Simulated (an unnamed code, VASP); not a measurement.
## Two plane-wave programs on NaAg2I3

```
Na Ag I
1.0
     5.49024    0.00000    0.00000
    -2.74512    4.75469    0.00000
     0.00000    0.00000    7.80790
Na Ag I
1 2 3
Direct
  0.00000 0.00000 0.50000
  0.33333 0.66667 0.26659
  0.66667 0.33333 0.73341
  0.50000 0.00000 0.50000
  0.00000 0.50000 0.50000
  0.50000 0.50000 0.50000
```

Alike in both runs: task single point; functional PBE; k mesh 6 × 6 × 2; occupations gaussian, width 0.1 eV; no spin polarisation.

```csv
,VASP,unnamed code
version,VASP 6.6.1,unnamed code
potentials or method,"VASP PAW PBE potentials, release 64 (Na_pv, Ag, I)","scalar-relativistic, plane waves, PAW"
plane-wave cutoff (eV),520,420
valence electrons in the cell,50,98
```

|  | VASP | unnamed code | unnamed code less VASP |
| --- | --- | --- | --- |
| gap on the k mesh at the Fermi level (eV) | none | none | - |
| rms of the force components (eV/Å) | 3.094 | 3.106 | +0.0128 |

Atom by atom the forces differ by 0.013 eV/Å (rms over components). A gap of «none» marks a metal or a gap that the smearing closes. The functional is the same, so the differences come from potentials, cutoffs and numerics. VASP's potentials hold 50 valence electrons a cell and the unnamed code's 98, so a difference there can come from the potentials and not from the codes.

The k mesh is coarse, so the values compare programs but aren't converged. Spin-orbit coupling is off throughout.

Run times:

|  | VASP | unnamed code |
| --- | --- | --- |
| wall time | not given | 8.4 s |
| run on | 1 core | 1 thread |
| processor | virtual AMD Turin | Arm Neoverse V2 |
| launch command | `mpirun -np 1 vasp_std > vasp.out` | `dft run input.yaml --threads 1 --pin off --max-ram 2560MiB --backend cpu --events-out ev --progress --plain --runs-dir out` |

Each run was timed once on a host shared with other jobs, which can slow it. A time includes anything else that the run computed. The unnamed code was a development build.
